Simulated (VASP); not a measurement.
# BeH2 (P-62c) in VASP: single point with PBE

Aim: the single point of BeH2 with PBE.

Program: VASP 6.6.1. These are calculated values, not measurements. Logs are shortened: lines on timing, memory, paths and dates and some standing lists are left out, and cuts for length are marked.

## (1) The cell of the first run

The structure is hexagonal, space group P-62c (No. 190). Conventional cell: a = 3.896 Å, b = 3.896 Å, c = 12.756 Å, α = 90.00°, β = 90.00°, γ = 120.00°. Within 1.5 Å of Be (site symmetry 3) lie 4 H at 1.13 to 1.20 Å. Be (site symmetry 3) has 4 H at 1.20 to 1.35 Å within 1.6 Å. Within 1.6 Å of H (site symmetry -6) lie 2 Be at 1.20 Å. Within 1.5 Å of H (site symmetry 1) lie 2 Be at 1.13 to 1.35 Å. H (site symmetry 32) has 2 Be at 1.20 Å within 1.6 Å.

## (2) Single point, PBE

Input file INCAR:

```
PREC = Accurate
ENCUT = 520
EDIFF = 1E-6
ISMEAR = 0
SIGMA = 0.1
LREAL = Auto
LASPH = T
NELM = 80
ALGO = Normal
ISIF = 2
LWAVE = F
LCHARG = F
GGA = PE
NBANDS = 34
```

Input file KPOINTS:

```
Automatic mesh
0
Gamma
  6 6 2
```

Input file POSCAR:

```
BeH2
1.0
    3.8957257700      0.0000000000      0.0000000000
   -1.9478628800      3.3737974800      0.0000000000
    0.0000000000      0.0000000000     12.7556495300
Be H
8 16
Direct
    0.6666666700      0.3333333300      0.8440196800
    0.3333333300      0.6666666700      0.3440196800
    0.0000000000      0.0000000000      0.5940721300
    0.0000000000      0.0000000000      0.0940721300
    0.6666666700      0.3333333300      0.6559803200
    0.3333333300      0.6666666700      0.1559803200
    0.0000000000      0.0000000000      0.4059278700
    0.0000000000      0.0000000000      0.9059278700
    0.6666666700      0.3333333300      0.7500000000
    0.3896191100      0.1379687100      0.8901360100
    0.8620312900      0.2516504000      0.8901360100
    0.7483496000      0.6103808900      0.8901360100
    0.3333333300      0.6666666700      0.2500000000
    0.1379687100      0.3896191100      0.3901360100
    0.2516504000      0.8620312900      0.3901360100
    0.6103808900      0.7483496000      0.3901360100
    0.7483496000      0.6103808900      0.6098639900
    0.8620312900      0.2516504000      0.6098639900
    0.3896191100      0.1379687100      0.6098639900
    0.0000000000      0.0000000000      0.5000000000
    0.6103808900      0.7483496000      0.1098639900
    0.2516504000      0.8620312900      0.1098639900
    0.1379687100      0.3896191100      0.1098639900
    0.0000000000      0.0000000000      0.0000000000
```

Potentials or basis: VASP PAW PBE potentials, release 64 (Be, H).

Launch:

```console
$ cat potpaw_PBE.64/Be/POTCAR potpaw_PBE.64/H/POTCAR > POTCAR
$ mpirun -np 1 vasp_std > vasp.out
```

OUTCAR:

```text
PREC = Accurate
   ENCUT = 520
   EDIFF = 1E-6
   ISMEAR = 0
   LREAL = Auto
   LASPH = T
   NELM = 80
   ISIF = 2
   GGA = PE

 ion  position               nearest neighbor table
   1  0.667  0.333  0.844-  11 1.13  10 1.13  12 1.13   9 1.20   8 2.38   8 2.38   8 2.38
   2  0.333  0.667  0.344-  15 1.13  14 1.13  16 1.13  13 1.20   7 2.38   7 2.38   7 2.38
   3  0.000  0.000  0.594-  20 1.20  18 1.35  17 1.35  19 1.35   5 2.38   5 2.38   5 2.38
   4  0.000  0.000  0.094-  24 1.20  23 1.35  22 1.35  21 1.35   6 2.38   6 2.38   6 2.38
   5  0.667  0.333  0.656-  18 1.13  19 1.13  17 1.13   9 1.20   3 2.38   3 2.38   3 2.38
   6  0.333  0.667  0.156-  22 1.13  23 1.13  21 1.13  13 1.20   4 2.38   4 2.38   4 2.38
   7  0.000  0.000  0.406-  20 1.20  14 1.35  15 1.35  16 1.35   2 2.38   2 2.38   2 2.38
   8  0.000  0.000  0.906-  24 1.20  11 1.35  12 1.35  10 1.35   1 2.38   1 2.38   1 2.38
   9  0.667  0.333  0.750-   1 1.20   5 1.20
  10  0.390  0.138  0.890-   1 1.13   8 1.35
  11  0.862  0.252  0.890-   1 1.13   8 1.35
  12  0.748  0.610  0.890-   1 1.13   8 1.35
  13  0.333  0.667  0.250-   2 1.20   6 1.20
  14  0.138  0.390  0.390-   2 1.13   7 1.35
[... 8 lines left out ...]
  23  0.138  0.390  0.110-   6 1.13   4 1.35
  24  0.000  0.000  0.000-   4 1.20   8 1.20

  LATTYP: Found a hexagonal cell.
 ALAT       =     3.8957257700
 C/A-ratio  =     3.2742678215

  Lattice vectors:

 A1 = (   3.8957257700,   0.0000000000,   0.0000000000)
 A2 = (  -1.9478628800,   3.3737974800,   0.0000000000)
 A3 = (   0.0000000000,   0.0000000000,  12.7556495300)

Analysis of symmetry for initial positions (statically):
=====================================================================
 Subroutine PRICEL returns:
 Original cell was already a primitive cell.

 Routine SETGRP: Setting up the symmetry group for a
 hexagonal supercell.

 Subroutine GETGRP returns: Found 12 space group operations
 (whereof  6 operations were pure point group operations)
 out of a pool of 24 trial point group operations.

The static configuration has the point symmetry D_3 .
 The point group associated with its full space group is D_3h.

Analysis of symmetry for dynamics (positions and initial velocities):
=====================================================================
 Subroutine PRICEL returns:
 Original cell was already a primitive cell.

 Routine SETGRP: Setting up the symmetry group for a
 hexagonal supercell.

 Subroutine GETGRP returns: Found 12 space group operations
 (whereof  6 operations were pure point group operations)
 out of a pool of 24 trial point group operations.

The dynamic configuration has the point symmetry D_3 .
 The point group associated with its full space group is D_3h.

 Subroutine INISYM returns: Found 12 space group operations
 (whereof  6 operations are pure point group operations),
 and found     1 'primitive' translations

----------------------------------------------------------------------------------------

                                     Primitive cell

  volume of cell :     167.6525

  direct lattice vectors                    reciprocal lattice vectors
     3.895725770  0.000000000  0.000000000     0.256691579  0.148200952  0.000000000
    -1.947862880  3.373797480  0.000000000     0.000000000  0.296401905  0.000000000
     0.000000000  0.000000000 12.755649530     0.000000000  0.000000000  0.078396635

  length of vectors
     3.895725770  3.895725765 12.755649530     0.296401905  0.296401905  0.078396635

  position of ions in fractional coordinates (direct lattice)
     0.666666670  0.333333330  0.844019680
     0.333333330  0.666666670  0.344019680
     0.000000000  0.000000000  0.594072130
     0.000000000  0.000000000  0.094072130
     0.666666670  0.333333330  0.655980320
     0.333333330  0.666666670  0.155980320
[... 16 lines left out ...]
     0.137968710  0.389619110  0.109863990
     0.000000000  0.000000000  0.000000000

  ion indices of the primitive-cell ions
   primitive index   ion index
                 1           1
                 2           2
                 3           3
                 4           4
                 5           5
                 6           6
[... 16 lines left out ...]
                23          23
                24          24

----------------------------------------------------------------------------------------

 KPOINTS: Automatic mesh

Automatic generation of k-mesh.
 Grid dimensions read from file:
 generate k-points for:    6    6    2

 Generating k-lattice:

  Cartesian coordinates                     Fractional coordinates (reciprocal lattice)
     0.042781930  0.024700159  0.000000000     0.166666667  0.000000000  0.000000000
     0.000000000  0.049400317  0.000000000     0.000000000  0.166666667  0.000000000
     0.000000000  0.000000000  0.039198317     0.000000000  0.000000000  0.500000000

  Length of vectors
     0.049400317  0.049400317  0.039198317

  Shift w.r.t. Gamma in fractional coordinates (k-lattice)
     0.000000000  0.000000000  0.000000000

 Subroutine IBZKPT returns following result:
 ===========================================

 Found     14 irreducible k-points:

 Following reciprocal coordinates:
            Coordinates               Weight
  0.000000  0.000000  0.000000      1.000000
  0.166667  0.000000  0.000000      6.000000
  0.333333  0.000000  0.000000      6.000000
  0.500000  0.000000  0.000000      3.000000
  0.166667  0.166667  0.000000      6.000000
  0.333333  0.166667  0.000000     12.000000
  0.333333  0.333333  0.000000      2.000000
  0.000000  0.000000  0.500000      1.000000
  0.166667  0.000000  0.500000      6.000000
  0.333333  0.000000  0.500000      6.000000
  0.500000  0.000000  0.500000      3.000000
  0.166667  0.166667  0.500000      6.000000
  0.333333  0.166667  0.500000     12.000000
  0.333333  0.333333  0.500000      2.000000
   k-points           NKPTS =     14   k-points in BZ     NKDIM =     14   number of bands    NBANDS=     34
   number of dos      NEDOS =    301   number of ions     NIONS =     24
   total plane-waves  NPLWV =  86400
   dimension x,y,z NGX =    30 NGY =   30 NGZ =   96
   dimension x,y,z NGXF=    60 NGYF=   60 NGZF=  192
   ions per type =               8  16
   NGX,Y,Z   is equivalent  to a cutoff of  12.80, 12.80, 12.51 a.u.
   NGXF,Y,Z  is equivalent  to a cutoff of  25.60, 25.60, 25.02 a.u.
 SYSTEM =  unknown system
   PREC   = accura    normal or accurate (medium, high low for compatibility)
   ISTART =      0    job   : 0-new  1-cont  2-samecut
   ICHARG =      2    charge: 1-file 2-atom 10-const
   ISPIN  =      1    spin polarized calculation?
   LNONCOLLINEAR =      F non collinear calculations
   LSORBIT =      F    spin-orbit coupling
   LASPH  =      T    aspherical Exc in radial PAW
   ENCUT  =  520.0 eV  38.22 Ry    6.18 a.u.   7.24  7.24 23.72*2*pi/ulx,y,z
   NELM   =     80;   NELMIN=  2; NELMDL= -5     # of ELM steps
   EDIFF  = 0.1E-05   stopping-criterion for ELM
   LREAL  =      T    real-space projection
   EDIFFG = 0.1E-04   stopping-criterion for IOM
   NSW    =      0    number of steps for IOM
   IBRION =     -1    ionic relax: 0-MD 1-quasi-New 2-CG
   NFREE  =      0    steps in history (QN), initial steepest desc. (CG)
   ISIF   =      2    stress and relaxation
   ISYM   =      2    0-nonsym 1-usesym 2-fastsym
   POTIM  = 0.5000    time-step for ionic-motion
   TEBEG  =    0.0;   TEEND  =   0.0 temperature during run
   PSTRESS=    0.0 pullay stress
   NELECT =      32.0000    total number of electrons
   NUPDOWN=      -1.0000    fix difference up-down
   EMIN   =  10.00;   EMAX   =-10.00  energy-range for DOS
   EFERMI =   0.00;   METHOD = LEGACY
   ISMEAR =     0;   SIGMA  =   0.10  broadening in eV -4-tet -1-fermi 0-gaus
   EFERMI_NEDOS =   21; number of points for ismear=-14 and -15
   IALGO  =     38    algorithm
   IMIX   =      4    mixing-type and parameters
     AMIX     =   0.40;   BMIX     =  1.00
     AMIX_MAG =   1.60;   BMIX_MAG =  1.00
  volume/ion in A,a.u.               =       6.99        47.14
  Fermi-wavevector in a.u.,A,eV,Ry     =   0.942587  1.781231 12.088375  0.888470
  Thomas-Fermi vector in A             =   2.070211
   LORBIT       =      0    0 simple, 1 ext, 2 COOP (PROOUT), +10 PAW based schemes
   GGA     = PE    functional components
   LHFCALC =     F    Hartree Fock is set to
   AEXX    =    0.0000 exact exchange contribution
   IVDW    =     0    specifies the selected vdW correction
   LEPSILON=     F    determine dielectric tensor
   LRPA    =     F    only Hartree local field effects (RPA)
 non-spin polarized calculation
 Gauss-broadening in eV      SIGMA  =   0.10
  energy-cutoff  :      520.00
  volume of cell :      167.65
 maximum number of plane-waves:      4545
 NGX is ok and might be reduce to    30
   NGX = 15   NGY = 15   NGZ = 47

 number of electron      31.9999996 magnetization

 Free energy of the ion-electron system (eV)
  ---------------------------------------------------
  ext. energy  EPLUGINS =         0.00000000
  ---------------------------------------------------
  free energy    TOTEN  =       -73.92901816 eV

  energy without entropy =      -73.92901816  energy(sigma->0) =      -73.92901816

 E-fermi :  -1.7651     XC(G=0):  -7.9592

 val. band max:       -2.1958265381   @ k =   0.0000   0.0000   0.0000
 cond. band min:       4.5593659170   @ k =   0.3333   0.0000   0.0000
 fundamental gap:      6.7551924550
 Fermi energy:        -1.7651427496

 k-point     1 :       0.0000    0.0000    0.0000
  band No.  band energies     occupation
      1      -9.4087      2.00000
      2      -9.1048      2.00000
      3      -8.4728      2.00000
      4      -7.7438      2.00000
      5      -5.8781      2.00000
      6      -4.7677      2.00000
[... 20 lines left out ...]
     27       7.3766      0.00000
     28       7.3766      0.00000

 k-point     2 :       0.1667    0.0000    0.0000
  band No.  band energies     occupation
      1      -9.1657      2.00000
      2      -8.8626      2.00000
      3      -8.2596      2.00000
      4      -7.5437      2.00000
      5      -5.7834      2.00000
      6      -4.7012      2.00000
[... 364 lines left out ...]
 k-point    14 :       0.3333    0.3333    0.5000
  band No.  band energies     occupation
      1      -7.1813      2.00000
      2      -7.1813      2.00000
      3      -6.7705      2.00000
      4      -6.7705      2.00000
      5      -6.6316      2.00000
      6      -6.6316      2.00000
[... 20 lines left out ...]
     27       8.8989      0.00000
     28       8.8989      0.00000
 [bands above 28 left out]

------------------------ aborting loop because EDIFF is reached ----------------------------------------

  FORCE on cell =-STRESS in cart. coord.  units (eV):
  Direction    XX          YY          ZZ          XY          YZ          ZX
  --------------------------------------------------------------------------------------
  -------------------------------------------------------------------------------------
  Total       31.0094487     31.0094487     45.0768900      0.0000000      0.0000000      0.0000000
  in kB      296.3429925    296.3429920    430.7790376      0.0000004      0.0000000      0.0000000
  external PRESSURE =     341.1550074 kB  Pullay stress =       0.0000000 kB

 VOLUME and BASIS-vectors are now :
 -----------------------------------------------------------------------------
  energy-cutoff  :      520.00
  volume of cell :      167.65
      direct lattice vectors                 reciprocal lattice vectors
     3.895725770  0.000000000  0.000000000     0.256691579  0.148200952  0.000000000
    -1.947862880  3.373797480  0.000000000     0.000000000  0.296401905  0.000000000
     0.000000000  0.000000000 12.755649530     0.000000000  0.000000000  0.078396635

 POSITION                                       TOTAL-FORCE (eV/Angst)
 -----------------------------------------------------------------------------------
      1.94786      1.12460     10.76602        -0.000000     -0.000000     -3.995964
     -0.00000      2.24920      4.38819        -0.000000     -0.000000     -3.995964
      0.00000      0.00000      7.57778        -0.000000     -0.000000      2.104983
      0.00000      0.00000      1.19995        -0.000000     -0.000000      2.104983
      1.94786      1.12460      8.36746        -0.000000     -0.000000      3.995964
     -0.00000      2.24920      1.98963        -0.000000     -0.000000      3.995964
[... 16 lines left out ...]
     -0.22144      1.31450      1.40139        -1.179414     -4.071472     -1.882895
      0.00000      0.00000      0.00000        -0.000000     -0.000000     -0.000000
 -----------------------------------------------------------------------------------
    total drift:                               -0.000000     -0.000000     -0.000000

  FREE ENERGIE OF THE ION-ELECTRON SYSTEM (eV)
  ---------------------------------------------------
  free  energy   TOTEN  =       -73.9290181617 eV

  energy  without entropy=      -73.9290181617  energy(sigma->0) =      -73.92901816
```

Wall time 2.9 min (1 thread of Intel Xeon Platinum 8259CL at 2.50GHz (Skylake/Cascade Lake), shared host); peak memory 0.3 GiB.

What came out:

```yaml
Free_energy: -73.9290 eV
Pressure: 34.1 GPa
Largest_force: 4.638 eV/Å
Band_gap_on_the_k_mesh: 6.76 eV, indirect (least direct gap 7.13 eV)
```

Forces in eV/Å, atoms in the order of the input:
```
Be   0.000  0.000 -3.996
Be   0.000  0.000 -3.996
Be   0.000  0.000  2.105
Be   0.000  0.000  2.105
Be   0.000  0.000  3.996
Be   0.000  0.000  3.996
Be   0.000  0.000 -2.105
Be   0.000  0.000 -2.105
H    0.000  0.000  0.000
H   -2.936 -3.057  1.883
H    4.116 -1.014  1.883
H   -1.179  4.071  1.883
H    0.000  0.000  0.000
H   -1.179 -4.071  1.883
H   -2.936  3.057  1.883
H    4.116  1.014  1.883
H   -1.179  4.071 -1.883
H    4.116 -1.014 -1.883
H   -2.936 -3.057 -1.883
H    0.000  0.000  0.000
H    4.116  1.014 -1.883
H   -2.936  3.057 -1.883
H   -1.179 -4.071 -1.883
H    0.000  0.000  0.000
```

Stress tensor (GPa, compression positive):
```
29.63  0.00  0.00
 0.00 29.63  0.00
 0.00  0.00 43.08
```

Caveat: forces of over 1 eV/Å act on the atoms, so gaps and moduli don't describe the material at rest. As with any semilocal functional, this PBE gap is likely too small.
